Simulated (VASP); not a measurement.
# Rb2Cd (Fd-3m) in VASP: relaxation of cell and atoms with PBE

Aim: the relaxation of cell and atoms of Rb2Cd with PBE.

All numbers are computed with VASP 6.6.1; they aren't measurements. Logs are shortened: lines on timing, memory, paths and dates and some standing lists are left out, and cuts for length are marked.

## (1) The cell of the first run

It takes space group Fd-3m (No. 227, cubic). Conventional cell: a = 12.100 Å, b = 12.100 Å, c = 12.100 Å, α = 90.00°, β = 90.00°, γ = 90.00°. Within 5.6 Å of Rb (site symmetry -3m) lie 6 Rb at 4.28 Å and 6 Cd at 5.02 Å.

## (2) Relaxation of cell and atoms, PBE

Input file INCAR:

```
SYSTEM = Rb2Cd
ALGO     = Fast           ! electronic algorithm
EDIFF    = 1E-7           ! SCF threshold, eV
EDIFFG   = -0.01          ! ionic threshold
ENCUT    = 600            ! plane-wave cutoff, eV
GGA      = PE             ! functional
IBRION   = 2              ! ionic algorithm
ISIF     = 3              ! what is computed and relaxed
ISMEAR   = 0              ! smearing method
LASPH    = .True.         ! aspherical terms in the spheres
LCHARG   = .False.        ! write CHGCAR
LREAL    = .False.        ! projectors in reciprocal space
LWAVE    = .False.        ! write WAVECAR
NELM     = 80             ! most SCF steps
NSW      = 100            ! ionic steps
PREC     = Accurate       ! precision mode
SIGMA    = 0.1            ! smearing width, eV
```

Input file KPOINTS:

```
k-points
0
Gamma
  6 6 6
  0 0 0
```

Input file POSCAR:

```
Rb2Cd
1.0
    0.0000000000      6.0498005792      6.0498005792
    6.0498005792      0.0000000000      6.0498005792
    6.0498005792      6.0498005792      0.0000000000
Rb Cd
4 2
Direct
    0.1250000000      0.1250000000      0.1250000000
    0.6250000000      0.1250000000      0.1250000000
    0.1250000000      0.1250000000      0.6250000000
    0.1250000000      0.6250000000      0.1250000000
    0.5000000000      0.5000000000      0.5000000000
    0.7500000000      0.7500000000      0.7500000000
```

Potentials or basis: VASP PAW PBE potentials, release 64 (Rb_sv, Cd).

Started as:

```bash
$ cat potpaw_PBE.64/Rb_sv/POTCAR potpaw_PBE.64/Cd/POTCAR > POTCAR
$ mpirun -np 1 vasp_std > vasp.out
```

OUTCAR:

```text
SYSTEM = Rb2Cd
   EDIFF = 1E-7
   EDIFFG = -0.01
   ENCUT = 600
   GGA = PE
   IBRION = 2
   ISIF = 3
   ISMEAR = 0
   LASPH = .True.
   LREAL = .False.
   NELM = 80
   NSW = 100
   PREC = Accurate

 ion  position               nearest neighbor table
   1  0.125  0.125  0.125-   2 4.28   3 4.28   4 4.28   3 4.28   4 4.28   2 4.28
   2  0.625  0.125  0.125-   1 4.28   3 4.28   4 4.28   1 4.28   3 4.28   4 4.28
   3  0.125  0.125  0.625-   1 4.28   1 4.28   2 4.28   4 4.28   4 4.28   2 4.28
   4  0.125  0.625  0.125-   1 4.28   3 4.28   1 4.28   2 4.28   3 4.28   2 4.28
   5  0.500  0.500  0.500-
   6  0.750  0.750  0.750-

  LATTYP: Found a face centered cubic cell.
 ALAT       =    12.0996011584

  Lattice vectors:

 A1 = (   0.0000000000,   6.0498005792,   6.0498005792)
 A2 = (   6.0498005792,   0.0000000000,   6.0498005792)
 A3 = (   6.0498005792,   6.0498005792,   0.0000000000)

Analysis of symmetry for initial positions (statically):
=====================================================================
 Subroutine PRICEL returns:
 Original cell was already a primitive cell.

 Routine SETGRP: Setting up the symmetry group for a
 face centered cubic supercell.

 Subroutine GETGRP returns: Found 48 space group operations
 (whereof 24 operations were pure point group operations)
 out of a pool of 48 trial point group operations.

The static configuration has the point symmetry T_d .
 The point group associated with its full space group is O_h .

Analysis of symmetry for dynamics (positions and initial velocities):
=====================================================================
 Subroutine PRICEL returns:
 Original cell was already a primitive cell.

 Routine SETGRP: Setting up the symmetry group for a
 face centered cubic supercell.

 Subroutine GETGRP returns: Found 48 space group operations
 (whereof 24 operations were pure point group operations)
 out of a pool of 48 trial point group operations.

The dynamic configuration has the point symmetry T_d .
 The point group associated with its full space group is O_h .

 Subroutine INISYM returns: Found 48 space group operations
 (whereof 24 operations are pure point group operations),
 and found     1 'primitive' translations

----------------------------------------------------------------------------------------

                                     Primitive cell

  volume of cell :     442.8465

  direct lattice vectors                    reciprocal lattice vectors
     0.000000000  6.049800579  6.049800579    -0.082647352  0.082647352  0.082647352
     6.049800579  0.000000000  6.049800579     0.082647352 -0.082647352  0.082647352
     6.049800579  6.049800579  0.000000000     0.082647352  0.082647352 -0.082647352

  length of vectors
     8.555710029  8.555710029  8.555710029     0.143149413  0.143149413  0.143149413

  position of ions in fractional coordinates (direct lattice)
     0.125000000  0.125000000  0.125000000
     0.625000000  0.125000000  0.125000000
     0.125000000  0.125000000  0.625000000
     0.125000000  0.625000000  0.125000000
     0.500000000  0.500000000  0.500000000
     0.750000000  0.750000000  0.750000000

  ion indices of the primitive-cell ions
   primitive index   ion index
                 1           1
                 2           2
                 3           3
                 4           4
                 5           5
                 6           6

----------------------------------------------------------------------------------------

 KPOINTS: k-points

Automatic generation of k-mesh.
 Grid dimensions read from file:
 generate k-points for:    6    6    6

 Generating k-lattice:

  Cartesian coordinates                     Fractional coordinates (reciprocal lattice)
    -0.013774559  0.013774559  0.013774559     0.166666667  0.000000000  0.000000000
     0.013774559 -0.013774559  0.013774559     0.000000000  0.166666667  0.000000000
     0.013774559  0.013774559 -0.013774559     0.000000000  0.000000000  0.166666667

  Length of vectors
     0.023858236  0.023858236  0.023858236

  Shift w.r.t. Gamma in fractional coordinates (k-lattice)
     0.000000000  0.000000000  0.000000000

 Subroutine IBZKPT returns following result:
 ===========================================

 Found     16 irreducible k-points:

 Following reciprocal coordinates:
            Coordinates               Weight
  0.000000  0.000000  0.000000      1.000000
  0.166667  0.000000  0.000000      8.000000
  0.333333  0.000000  0.000000      8.000000
  0.500000  0.000000  0.000000      4.000000
  0.166667  0.166667  0.000000      6.000000
  0.333333  0.166667  0.000000     24.000000
[... 8 lines left out ...]
 -0.333333  0.333333  0.166667     24.000000
 -0.333333  0.500000  0.166667     12.000000
   k-points           NKPTS =     16   k-points in BZ     NKDIM =     16   number of bands    NBANDS=     36
   number of dos      NEDOS =    301   number of ions     NIONS =      6
   total plane-waves  NPLWV = 343000
   dimension x,y,z NGX =    70 NGY =   70 NGZ =   70
   dimension x,y,z NGXF=   140 NGYF=  140 NGZF=  140
   ions per type =               4   2
   NGX,Y,Z   is equivalent  to a cutoff of  13.60, 13.60, 13.60 a.u.
   NGXF,Y,Z  is equivalent  to a cutoff of  27.20, 27.20, 27.20 a.u.
 SYSTEM =  Rb2Cd
   PREC   = accura    normal or accurate (medium, high low for compatibility)
   ISTART =      0    job   : 0-new  1-cont  2-samecut
   ICHARG =      2    charge: 1-file 2-atom 10-const
   ISPIN  =      1    spin polarized calculation?
   LNONCOLLINEAR =      F non collinear calculations
   LSORBIT =      F    spin-orbit coupling
   LASPH  =      T    aspherical Exc in radial PAW
   ENCUT  =  600.0 eV  44.10 Ry    6.64 a.u.  17.09 17.09 17.09*2*pi/ulx,y,z
   NELM   =     80;   NELMIN=  2; NELMDL= -5     # of ELM steps
   EDIFF  = 0.1E-06   stopping-criterion for ELM
   LREAL  =      F    real-space projection
   EDIFFG = -.1E-01   stopping-criterion for IOM
   NSW    =    100    number of steps for IOM
   IBRION =      2    ionic relax: 0-MD 1-quasi-New 2-CG
   NFREE  =      1    steps in history (QN), initial steepest desc. (CG)
   ISIF   =      3    stress and relaxation
   ISYM   =      2    0-nonsym 1-usesym 2-fastsym
   POTIM  = 0.5000    time-step for ionic-motion
   TEBEG  =    0.0;   TEEND  =   0.0 temperature during run
   PSTRESS=    0.0 pullay stress
   NELECT =      60.0000    total number of electrons
   NUPDOWN=      -1.0000    fix difference up-down
   EMIN   =  10.00;   EMAX   =-10.00  energy-range for DOS
   EFERMI =   0.00;   METHOD = LEGACY
   ISMEAR =     0;   SIGMA  =   0.10  broadening in eV -4-tet -1-fermi 0-gaus
   EFERMI_NEDOS =   21; number of points for ismear=-14 and -15
   IALGO  =     68    algorithm
   IMIX   =      4    mixing-type and parameters
     AMIX     =   0.40;   BMIX     =  1.00
     AMIX_MAG =   1.60;   BMIX_MAG =  1.00
  volume/ion in A,a.u.               =      73.81       498.08
  Fermi-wavevector in a.u.,A,eV,Ry     =   0.840829  1.588936  9.619222  0.706993
  Thomas-Fermi vector in A             =   1.955274
   LORBIT       =      0    0 simple, 1 ext, 2 COOP (PROOUT), +10 PAW based schemes
   GGA     = PE    functional components
   LHFCALC =     F    Hartree Fock is set to
   AEXX    =    0.0000 exact exchange contribution
   IVDW    =     0    specifies the selected vdW correction
   LEPSILON=     F    determine dielectric tensor
   LRPA    =     F    only Hartree local field effects (RPA)
 conjugate gradient relaxation of ions
 non-spin polarized calculation
 RMM-DIIS sequential band-by-band and
 Gauss-broadening in eV      SIGMA  =   0.10
  energy-cutoff  :      600.00
  volume of cell :      442.85
 maximum number of plane-waves:     14809
 NGX is ok and might be reduce to    70

 number of electron      60.0000002 magnetization

 Free energy of the ion-electron system (eV)
  ---------------------------------------------------
  ext. energy  EPLUGINS =         0.00000000
  ---------------------------------------------------
  free energy    TOTEN  =        -3.73225581 eV

  energy without entropy =       -3.70089192  energy(sigma->0) =       -3.71657386

 E-fermi :   0.1282     XC(G=0):  -5.8970

 val. band max:        0.0867472888   @ k =  -0.3333   0.3333   0.0000
 cond. band min:       0.1529735163   @ k =   0.3333   0.1667   0.0000
 fundamental gap:      0.0662262274
 Fermi energy:         0.1281567503

 k-point     1 :       0.0000    0.0000    0.0000
  band No.  band energies     occupation
      1     -29.0122      2.00000
      2     -28.9883      2.00000
      3     -28.9883      2.00000
      4     -28.9883      2.00000
      5     -13.3701      2.00000
      6     -13.1843      2.00000
[... 28 lines left out ...]
     35       1.0684      0.00000
     36       1.1854      0.00000

 k-point     2 :       0.1667    0.0000    0.0000
  band No.  band energies     occupation
      1     -29.0110      2.00000
      2     -28.9895      2.00000
      3     -28.9883      2.00000
      4     -28.9883      2.00000
      5     -13.3547      2.00000
      6     -13.1803      2.00000
[... 28 lines left out ...]
     35       0.9483      0.00000
     36       1.3818      0.00000

 k-point     3 :       0.3333    0.0000    0.0000
  band No.  band energies     occupation
      1     -29.0082      2.00000
      2     -28.9924      2.00000
      3     -28.9883      2.00000
      4     -28.9883      2.00000
      5     -13.3203      2.00000
      6     -13.1650      2.00000
[... 28 lines left out ...]
     35       1.0760      0.00000
     36       1.6209      0.00000

 k-point     4 :       0.5000    0.0000    0.0000
  band No.  band energies     occupation
      1     -29.0062      2.00000
      2     -28.9943      2.00000
      3     -28.9883      2.00000
      4     -28.9883      2.00000
      5     -13.3014      2.00000
      6     -13.1601      2.00000
[... 28 lines left out ...]
     35       1.0533      0.00000
     36       1.6708      0.00000

 k-point     5 :       0.1667    0.1667    0.0000
  band No.  band energies     occupation
      1     -29.0106      2.00000
      2     -28.9899      2.00000
      3     -28.9883      2.00000
      4     -28.9883      2.00000
      5     -13.3489      2.00000
      6     -13.1858      2.00000
[... 343 lines left out ...]
 k-point    14 :       0.5000    0.3333    0.1667
  band No.  band energies     occupation
      1     -29.0054      2.00000
      2     -28.9951      2.00000
      3     -28.9883      2.00000
      4     -28.9883      2.00000
      5     -13.2842      2.00000
      6     -13.1853      2.00000
[... 28 lines left out ...]
     35       1.3642      0.00000
     36       1.7155      0.00000

 k-point    15 :      -0.3333    0.3333    0.1667
  band No.  band energies     occupation
      1     -29.0032      2.00000
      2     -28.9973      2.00000
      3     -28.9883      2.00000
      4     -28.9883      2.00000
      5     -13.2602      2.00000
      6     -13.1872      2.00000
[... 28 lines left out ...]
     35       1.4558      0.00000
     36       1.8607      0.00000

 k-point    16 :      -0.3333    0.5000    0.1667
  band No.  band energies     occupation
      1     -29.0003      2.00000
      2     -29.0003      2.00000
      3     -28.9883      2.00000
      4     -28.9883      2.00000
      5     -13.2241      2.00000
      6     -13.2241      2.00000
[... 28 lines left out ...]
     35       1.8101      0.00000
     36       1.8158      0.00000

------------------------ aborting loop because EDIFF is reached ----------------------------------------

  FORCE on cell =-STRESS in cart. coord.  units (eV):
  Direction    XX          YY          ZZ          XY          YZ          ZX
  --------------------------------------------------------------------------------------
  -------------------------------------------------------------------------------------
  Total        0.0029960      0.0029960      0.0029960     -0.0000000      0.0000000     -0.0000000
  in kB        0.0108391      0.0108391      0.0108391     -0.0000000      0.0000000     -0.0000000
  external PRESSURE =       0.0108391 kB  Pullay stress =       0.0000000 kB

 VOLUME and BASIS-vectors are now :
 -----------------------------------------------------------------------------
  energy-cutoff  :      600.00
  volume of cell :      442.85
      direct lattice vectors                 reciprocal lattice vectors
     0.000000000  6.049800579  6.049800579    -0.082647352  0.082647352  0.082647352
     6.049800579  0.000000000  6.049800579     0.082647352 -0.082647352  0.082647352
     6.049800579  6.049800579  0.000000000     0.082647352  0.082647352 -0.082647352

 POSITION                                       TOTAL-FORCE (eV/Angst)
 -----------------------------------------------------------------------------------
      1.51245      1.51245      1.51245        -0.000000      0.000000      0.000000
      1.51245      4.53735      4.53735        -0.000000      0.000000      0.000000
      4.53735      4.53735      1.51245        -0.000000      0.000000      0.000000
      4.53735      1.51245      4.53735        -0.000000      0.000000      0.000000
      6.04980      6.04980      6.04980        -0.000000      0.000000     -0.000000
      9.07470      9.07470      9.07470         0.000000     -0.000000      0.000000
 -----------------------------------------------------------------------------------
    total drift:                                0.000000      0.000000      0.000000

  FREE ENERGIE OF THE ION-ELECTRON SYSTEM (eV)
  ---------------------------------------------------
  free  energy   TOTEN  =        -3.7322558061 eV

  energy  without entropy=       -3.7008919208  energy(sigma->0) =       -3.71657386

 reached required accuracy - stopping structural energy minimisation
```

It took 9 min on 1 thread of Oxide Virtual Turin-like, shared host; peak memory 0.83 GiB.

What came out:

```yaml
Free_energy: -3.7323 eV
Pressure_after_relaxing: 0.0 GPa
Band_gap_on_the_k_mesh: zero (bands 30 and 31 overlap by 0.54 eV)
```

Final structure:
```
Rb Cd
1.0
     0.00000    6.04980    6.04980
     6.04980    0.00000    6.04980
     6.04980    6.04980    0.00000
Rb Cd
4 2
Direct
  0.12500 0.12500 0.12500
  0.62500 0.12500 0.12500
  0.12500 0.12500 0.62500
  0.12500 0.62500 0.12500
  0.50000 0.50000 0.50000
  0.75000 0.75000 0.75000
```

Caveat: the relaxation stopped at its first step, so nothing moved.

The gap in the log of VASP goes by the Fermi energy; the results here count the filled bands.